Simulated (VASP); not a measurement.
# SrGaSnH (P3m1) in VASP: notebook, part 2 of 2

VASP 6.6.1. The steps go on from the part before.

## 4. Electric field gradients, LDA (22.14 Å³/atom)

This run uses another cell than the first one, of 22.14 Å³/atom.

File INCAR:

```
SYSTEM = SrGaSnH
PREC     = Accurate       ! precision mode
ENCUT    = 400            ! plane-wave cutoff, eV
EDIFF    = 1E-8           ! SCF threshold, eV
ISMEAR   = -1             ! smearing method
SIGMA    = 0.03           ! smearing width, eV
LREAL    = .FALSE.        ! projectors in reciprocal space
LASPH    = .TRUE.         ! aspherical terms in the spheres
NELM     = 120            ! most SCF steps
ALGO     = Normal         ! electronic algorithm
ISIF     = 2              ! what is computed and relaxed
LWAVE    = .FALSE.        ! write WAVECAR
LCHARG   = .FALSE.        ! write CHGCAR
GGA      = CA             ! functional
LEFG     = .TRUE.       
NBANDS   = 27             ! bands
GGA_COMPAT= .FALSE.
```

File KPOINTS:

```
regular mesh
0
G
  7 7 5
  0 0 0
```

File POSCAR:

```
SrGaSnH
1.0
    4.4528145453      0.0000000000      0.0000000000
   -2.2264072726      3.8562505145      0.0000000000
    0.0000000000      0.0000000000      5.1563586817
Sr Ga Sn H
1 1 1 1
Direct
    0.0000000000      0.0000000000      0.0000000000
    0.6666666667      0.3333333333      0.6006000000
    0.3333333333      0.6666666667      0.4521000000
    0.6666666667      0.3333333333      0.9366000000
```

Potentials or basis: VASP PAW LDA potentials, release 64 (Sr_sv, Ga_d, Sn_d, H).

The run is started by

```bash
> cat potpaw_LDA.64/Sr_sv/POTCAR potpaw_LDA.64/Ga_d/POTCAR potpaw_LDA.64/Sn_d/POTCAR potpaw_LDA.64/H/POTCAR > POTCAR
> mpirun -np 1 vasp_std > vasp.out
```

OUTCAR:

```text
SYSTEM = SrGaSnH
   PREC = Accurate
   ENCUT = 400
   EDIFF = 1E-8
   ISMEAR = -1
   LREAL = .FALSE.
   LASPH = .TRUE.
   NELM = 120
   ISIF = 2
   GGA = CA

 ion  position               nearest neighbor table
   1  0.000  0.000  0.000-   4 2.59   4 2.59   4 2.59   2 3.29   2 3.29   2 3.29   3 3.47   3 3.47
                             3 3.47   3 3.82   3 3.82   3 3.82   2 4.02   2 4.02   2 4.02
   2  0.667  0.333  0.601-   4 1.73   3 2.68   3 2.68   3 2.68   1 3.29   1 3.29   1 3.29   1 4.02
                             1 4.02   1 4.02
   3  0.333  0.667  0.452-   2 2.68   2 2.68   2 2.68   1 3.47   1 3.47   1 3.47   1 3.82   1 3.82
                             1 3.82
   4  0.667  0.333  0.937-   2 1.73   1 2.59   1 2.59   1 2.59
[... 955 lines left out ...]
---------------------------------------------------------------------
   1     -13.333   -13.333    26.666    -0.000     0.000    -0.000
   2     -15.681   -15.677    31.358     0.003    -0.000     0.000
   3      48.417    48.413   -96.830    -0.004     0.000    -0.000
   4      -1.941    -1.941     3.882    -0.000    -0.000     0.000
---------------------------------------------------------------------

 Electric field gradients after diagonalization (V/A^2)
 (convention: |V_zz| > |V_xx| > |V_yy|)
----------------------------------------------------------------------
 ion       V_xx      V_yy      V_zz     asymmetry (V_yy - V_xx)/ V_zz
----------------------------------------------------------------------
   1     -13.333   -13.333    26.666       0.000
   2     -15.683   -15.676    31.358       0.000
   3      48.420    48.410   -96.830       0.000
   4      -1.941    -1.941     3.882       0.000
----------------------------------------------------------------------

           NMR quadrupolar parameters

 Cq : quadrupolar parameter    Cq=e*Q*V_zz/h
 eta: asymmetry parameters     (V_yy - V_xx)/ V_zz
 Q  : nuclear electric quadrupole moment in mb (millibarn)
----------------------------------------------------------------------
 ion       Cq(MHz)       eta       Q (mb)
----------------------------------------------------------------------
   1       0.064       0.000       1.000
   2       0.076       0.000       1.000
   3      -0.234       0.000       1.000
   4       0.009       0.000       1.000
----------------------------------------------------------------------
```

OSZICAR:

```text
N       E                     dE             d eps       ncg     rms          rms(c)
DAV:   1     0.288523636423E+03    0.28852E+03   -0.16414E+04  1767   0.171E+03
DAV:   2     0.173255177702E+02   -0.27120E+03   -0.26376E+03  1803   0.420E+02
DAV:   3    -0.147144358081E+02   -0.32040E+02   -0.31715E+02  2066   0.135E+02
DAV:   4    -0.159745131942E+02   -0.12601E+01   -0.12567E+01  2583   0.261E+01
DAV:   5    -0.160153750936E+02   -0.40862E-01   -0.40834E-01  2439   0.374E+00    0.145E+01
DAV:   6    -0.156482625325E+02    0.36711E+00   -0.35712E-01  2767   0.510E+00    0.861E+00
DAV:   7    -0.155440447648E+02    0.10422E+00   -0.60237E-01  2253   0.423E+00    0.969E-01
DAV:   8    -0.155425174531E+02    0.15273E-02   -0.10887E-01  2266   0.179E+00    0.398E-01
DAV:   9    -0.155427146655E+02   -0.19721E-03   -0.11524E-02  2128   0.492E-01    0.176E-01
DAV:  10    -0.155427183475E+02   -0.36820E-05   -0.79653E-04  2392   0.145E-01    0.633E-02
DAV:  11    -0.155427179045E+02    0.44299E-06   -0.10220E-04  2557   0.625E-02    0.152E-02
DAV:  12    -0.155427179405E+02   -0.36034E-07   -0.15888E-05  2216   0.198E-02    0.966E-03
DAV:  13    -0.155427181940E+02   -0.25353E-06   -0.23153E-06  2544   0.728E-03    0.576E-03
DAV:  14    -0.155427181402E+02    0.53860E-07   -0.26702E-07  2165   0.281E-03    0.677E-04
DAV:  15    -0.155427181484E+02   -0.81936E-08   -0.50647E-08  1856   0.131E-03
   1 F= -.15542718E+02 E0= -.15542715E+02  d E =-.620610E-05
```

Run time: 34 s. Hardware: 1 thread of Intel Xeon 8481C, shared host; peak memory 0.19 GiB.

Results:

```yaml
Free_energy: -15.5427 eV
Pressure: -3.3 GPa
Largest_force: 0.071 eV/Å
Band_gap_on_the_k_mesh: 0.49 eV (least direct gap 0.69 eV)
Largest_electric_field_gradient_by_atom: Sr +26.7; Ga +31.4; Sn -96.8; H +3.9 V/Å²
```

Forces on the atoms (eV/Å):
```
Sr   0.000  0.000 -0.036
Ga   0.000  0.000 -0.024
Sn   0.000  0.000  0.071
H    0.000  0.000 -0.011
```

Levels at points of the mesh, in eV from the valence-band top:
```
           k point  band 16  band 17  band 18  band 19  band 20  band 21  band 22  band 23
(0.00, 0.00, 0.00)    -4.79    -1.89    -0.54    -0.54     0.77     3.05     3.05     3.34
```

Electric field gradients, principal values (V/Å²):
| atom | least | middle | greatest (by size) |
| --- | --- | --- | --- |
| 1 Sr | -13.333 | -13.333 | 26.666 |
| 2 Ga | -15.676 | -15.683 | 31.358 |
| 3 Sn | 48.410 | 48.420 | -96.830 |
| 4 H | -1.941 | -1.941 | 3.882 |

Caveat: the cell stands under tension; without QUAD_EFG the Cq values of the log hold for a quadrupole moment of 1 mb, not for the nuclei; spin-orbit coupling is left out, which moves the levels of the heavy elements. A k mesh can miss the band edges.

## 5. The runs side by side

```tsv
cell	gap on the mesh (eV)	pressure (GPa)	largest force (eV/Å)
a = 4.542, b = 4.542, c = 5.260 Å, angles 90.0, 90.0, 120.0°, 4 atoms	0.40	-5.3	0.14
a = 4.391, b = 4.391, c = 5.085 Å, angles 90.0, 90.0, 120.0°, 4 atoms	0.55	-1.4	0.10
a = 4.453, b = 4.453, c = 5.156 Å, angles 90.0, 90.0, 120.0°, 4 atoms	0.49	-3.3	0.07
```

Alike in all rows: task electric field gradients; level LDA; potentials or basis VASP PAW LDA potentials, release 64 (Sr_sv, Ga_d, Sn_d, H); no spin polarisation; k mesh 7 × 7 × 5; cutoff (eV) 400; smearing fermi-dirac 0.03 eV.

Caveats: spin-orbit coupling is left out, which moves the levels of the heavy elements; the cell stands under tension (at least some runs).

Total energies depend on the potentials used, so only differences within one code and one set of settings carry meaning.
